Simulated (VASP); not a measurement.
Al5GaP6, 12 atoms in the cell. Symmetry: P31m, No. 157, trigonal system. The conventional cell has a = 6.732 Å, b = 6.732 Å, c = 6.386 Å, α = 90.00°, β = 90.00°, γ = 120.00°. Al (site symmetry m) has 4 P at 2.38 to 2.39 Å within 3.1 Å. Within 3.1 Å of Al (site symmetry 3) lie 4 P at 2.38 to 2.39 Å. Within 3.2 Å of Ga (site symmetry 3m) lie 4 P at 2.39 to 2.40 Å. Within 3.1 Å of P (site symmetry m) lie 3 Al at 2.38 to 2.39 Å and 1 Ga at 2.39 Å. P (site symmetry 3) has 4 Al at 2.38 to 2.39 Å within 3.1 Å. Within 3.1 Å of P (site symmetry 3m) lie 3 Al at 2.38 Å and 1 Ga at 2.40 Å. 

* Program: VASP 6.6.1
* Task: single point
* Functional: LDA
* Potentials or basis: VASP PAW LDA potentials, release 64 (Al, Ga_d, P)
* Cutoff: 500 eV
* k mesh: 6 × 6 × 4
* Occupations: gaussian, width 0.02 eV
* Spin: no spin polarisation
* Dipole correction: no
* Further INCAR settings: ALGO = Normal; EDIFF = 1e-06; NBANDS = 41

Potentials or basis: VASP PAW LDA potentials, release 64 (Al, Ga_d, P).

Command:

```bash
$ cat potpaw_LDA.64/Al/POTCAR potpaw_LDA.64/Ga_d/POTCAR potpaw_LDA.64/P/POTCAR > POTCAR
$ mpirun -np 1 vasp_std > vasp.out
```

Hardware: 1 thread of Oxide Virtual Turin-like Processor, with other jobs on the host.

Task: How long does it take, and how much memory?

Result: Run time: 6.9 min on 1 thread of Oxide Virtual Turin-like Processor (shared host), peak memory 0.35 GiB. Counts: scf iterations 13, k points 24.
